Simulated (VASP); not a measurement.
A run of VASP 6.6.1 is set up as follows.

INCAR

```
PREC = Accurate
ENCUT = 520
EDIFF = 1E-7
ISMEAR = 0
SIGMA = 0.02
LREAL = False
LASPH = True
NELM = 60
ALGO = Normal
ISIF = 2
LWAVE = False
LCHARG = True
GGA = PE
LELF = True
LVHAR = True
NBANDS = 41
```

KPOINTS

```
regular mesh
0
Gamma
  8 8 8
```

Contents of POSCAR:

```
BeZn3Se4
1.0
   -2.7111874911      2.7111874911      5.4015076825
    2.7111874911     -2.7111874911      5.4015076825
    2.7111874911      2.7111874911     -5.4015076825
Be Zn Se
1 3 4
Direct
    0.0000000000      0.0000000000      0.0000000000
    0.7500000000      0.2500000000      0.5000000000
    0.5000000000      0.5000000000      0.0000000000
    0.2500000000      0.7500000000      0.5000000000
    0.8853866727      0.3499035868      0.0000000000
    0.6500964132      0.6500964132      0.5354830859
    0.3499035868      0.8853866727      0.0000000000
    0.1146133273      0.1146133273      0.4645169141
```

Potentials or basis: VASP PAW PBE potentials, release 64 (Be, Zn, Se).

Run with:

```sh
$ cat potpaw_PBE.64/Be/POTCAR potpaw_PBE.64/Zn/POTCAR potpaw_PBE.64/Se/POTCAR > POTCAR
$ mpirun -np 1 vasp_std > vasp.out
```

Problem. What does it give for the largest force?

Solution. 0.020 eV/Å.

Problem. What does it give for the band gap on the k mesh?

Solution. 2.18 eV.

Forces in eV/Å, atoms in the order of the input:
```
Be   0.000  0.000  0.000
Zn   0.000  0.000  0.000
Zn   0.000  0.000  0.000
Zn   0.000  0.000  0.000
Se  -0.012  0.012 -0.010
Se   0.012  0.012  0.010
Se   0.012 -0.012 -0.010
Se  -0.012 -0.012  0.010
```

 A k mesh can miss the band edges.

Cost: the PBE single point behind this (8 atoms in its input) needed 10 min on one MPI rank of Intel Xeon Platinum 8488C (Sapphire Rapids). The host was shared with other jobs, which can slow a run.
